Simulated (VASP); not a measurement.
Write the native input for VASP 6.6.1 that does the following.

```
Task                   : single point
Functional             : PBE
Potentials or basis    : VASP PAW PBE potentials, release 64 (Ba_sv, O)
Cutoff                 : 600 eV
k mesh                 : 6 × 6 × 6
Occupations            : fermi-dirac, width 0.05 eV
Spin                   : no spin polarisation
Dipole correction      : no
Further INCAR settings : ALGO = Normal; EDIFF = 1e-06; NBANDS = 15
```

The structure of BaO lies in POSCAR:

```
BaO
1.0
    0.0000000000      2.7500000000      2.7500000000
    2.7500000000      0.0000000000      2.7500000000
    2.7500000000      2.7500000000      0.0000000000
Ba O
1 1
Direct
    0.0000000000      0.0000000000      0.0000000000
    0.5000000000      0.5000000000      0.5000000000
```

One way to write it, as run:

INCAR

```
PREC = Accurate
ENCUT = 600
EDIFF = 1E-6
ISMEAR = -1
SIGMA = 0.05
LREAL = F
LASPH = T
NELM = 120
ALGO = Normal
ISIF = 2
LWAVE = F
LCHARG = T
GGA = PE
LELF = T
LVHAR = T
NBANDS = 15
GGA_COMPAT = F
```

KPOINTS

```
Automatic mesh
0
Gamma
  6 6 6
```

Potentials or basis: VASP PAW PBE potentials, release 64 (Ba_sv, O).

The run is started by

```console
$ cat potpaw_PBE.64/Ba_sv/POTCAR potpaw_PBE.64/O/POTCAR > POTCAR
$ mpirun -np 1 vasp_std > vasp.out
```

Results of the run:

| Item | Value |
| --- | --- |
| Pressure | 4.8 GPa |
| Band gap on the k mesh | 1.90 eV, direct |

Caveat: spin-orbit coupling is left out, which moves the levels of the heavy elements.

It used 9.9 s of CPU time on 1 thread of Intel Xeon 6455B, on a shared host.
